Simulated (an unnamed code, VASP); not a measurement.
**Two plane-wave programs on Sb6Au**

```
Sb Au
1.0
     0.00000    5.53208    5.53208
     5.53208    0.00000    5.53208
     5.53208    5.53208    0.00000
Sb Au
6 1
Direct
  0.75000 0.25000 0.25000
  0.25000 0.75000 0.75000
  0.25000 0.75000 0.25000
  0.75000 0.25000 0.75000
  0.25000 0.25000 0.75000
  0.75000 0.75000 0.25000
  0.00000 0.00000 0.00000
```

Change from the starting cell: ordered vacancies on the cation sites of rhenium trioxide (Fm-3m, No. 225).

Alike in both runs: task relaxation of cell and atoms; functional PBE; k mesh 4 × 4 × 4; occupations gaussian, width 0.1 eV; no spin polarisation.

|  | VASP | unnamed code |
| --- | --- | --- |
| version | VASP 6.6.1 | unnamed code |
| potentials or method | VASP PAW PBE potentials, release 64 (Sb, Au), cutoff 600 eV | scalar-relativistic, plane waves, PAW |
| valence electrons in the cell | 41 | 109 |

|  | VASP | unnamed code | unnamed code less VASP |
| --- | --- | --- | --- |
| gap on the k mesh at the Fermi level, each at its own relaxed structure (eV) | none | none | - |
| relaxed volume (Å³/atom) | 36.55 | 36.61 | +0.055 |
| relaxed length of the cell vector where the two differ most in proportion (Å) | 7.126 | 7.130 | +0.0036 |

A gap of «none» marks a metal or a gap that the smearing closes. VASP's potentials hold 41 valence electrons a cell and the unnamed code's 109, so a difference there can come from the potentials and not from the codes.

Neither program's run includes spin-orbit coupling. Noted on VASP's run: the volume moved by over 15 %.

Cost of the runs:

|  | VASP | unnamed code |
| --- | --- | --- |
| wall time | not given | 29 s |
| run on | 1 core | 1 thread |
| processor | AMD EPYC 9R45 (Zen 5) | AMD EPYC 9R45 (Zen 5) |
| launch command | `mpirun -np 1 vasp_std > vasp.out` | `dft run input.yaml --threads 1 --pin off --max-ram 2048MiB --backend cpu --events-out ev --progress --plain --runs-dir out` |

Each time is that of a single run on a shared host, so it is rough. The unnamed code's time covers its whole relaxation, of 7 steps. The unnamed code was a development build. These times show the scale of the cost.
